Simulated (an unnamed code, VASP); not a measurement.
**One calculation of GaP, two programs**

File INCAR:

```
PREC = Accurate
ENCUT = 500
EDIFF = 1E-6
ISMEAR = 0
SIGMA = 0.02
LREAL = F
LASPH = T
NELM = 120
ALGO = Normal
ISIF = 2
LWAVE = F
LCHARG = T
GGA = PE
LELF = T
LVHAR = T
NBANDS = 16
GGA_COMPAT = F
```

File KPOINTS:

```
regular mesh
0
Gamma
  8 8 8
```

File POSCAR:

```
GaP
1.0
    0.0000000000      2.7525368041      2.7525368041
    2.7525368041      0.0000000000      2.7525368041
    2.7525368041      2.7525368041      0.0000000000
Ga P
1 1
Direct
    0.0000000000      0.0000000000      0.0000000000
    0.2500000000      0.2500000000      0.2500000000
```

Input for the unnamed code:

```yaml
crystal:
  lattice:
    - [0.0, 2.7525368041, 2.7525368041]
    - [2.7525368041, 0.0, 2.7525368041]
    - [2.7525368041, 2.7525368041, 0.0]
  atoms:
    - { symbol: Ga, position: [0.0, 0.0, 0.0] }
    - { symbol: P, position: [0.25, 0.25, 0.25] }
basis:
  ecutwfc: 420
kpoints:
  mp_grid: { grid: [8, 8, 8] }
  band_path: { path: [VBM, CBM], npoints: 2 }
hamiltonian:
  xc: pbe
scf:
  occupations: { method: gaussian, width: 0.02 }
output:
  forces: false
  stress: false
  eigenvalues: true
checkpoint:
  read: start.run
  write: ck
  compress: false
  write_wavefunctions: false
  write_every: 100000
```

Alike in both runs: task single point; functional PBE; k mesh 8 × 8 × 8; occupations gaussian, width 0.02 eV; no spin polarisation.

|  | VASP | unnamed code |
| --- | --- | --- |
| version | VASP 6.6.1 | unnamed code |
| potentials or method | VASP PAW PBE potentials, release 64 (Ga_d, P) | scalar-relativistic, plane waves, PAW |
| plane-wave cutoff (eV) | 500 | 420 |
| valence electrons in the cell | 18 | 18 |

|  | VASP | unnamed code | unnamed code less VASP |
| --- | --- | --- | --- |
| gap on the k mesh at the Fermi level (eV) | 1.58 | 1.58 | +0.003 |
| least direct gap on the mesh (eV) | 1.58 | 1.58 | +0.003 |

Run times:

|  | unnamed code | VASP |
| --- | --- | --- |
| wall time | 3.1 s | not given |
| run on | 1 thread | 1 core |
| processor | Intel Xeon Platinum 8488C (Sapphire Rapids) | Intel Xeon 6975P-C (Granite Rapids) |
| launch command | `dft run input.yaml --threads 1 --pin off --max-ram 2560MiB --backend cpu --events-out ev --progress --plain --runs-dir out` | `mpirun -np 1 vasp_std > vasp.out` |

Each run was timed once on a host shared with other jobs, which can slow it. A run may also have computed things that aren't shown. The unnamed code was a development build. These times show the scale of the cost.
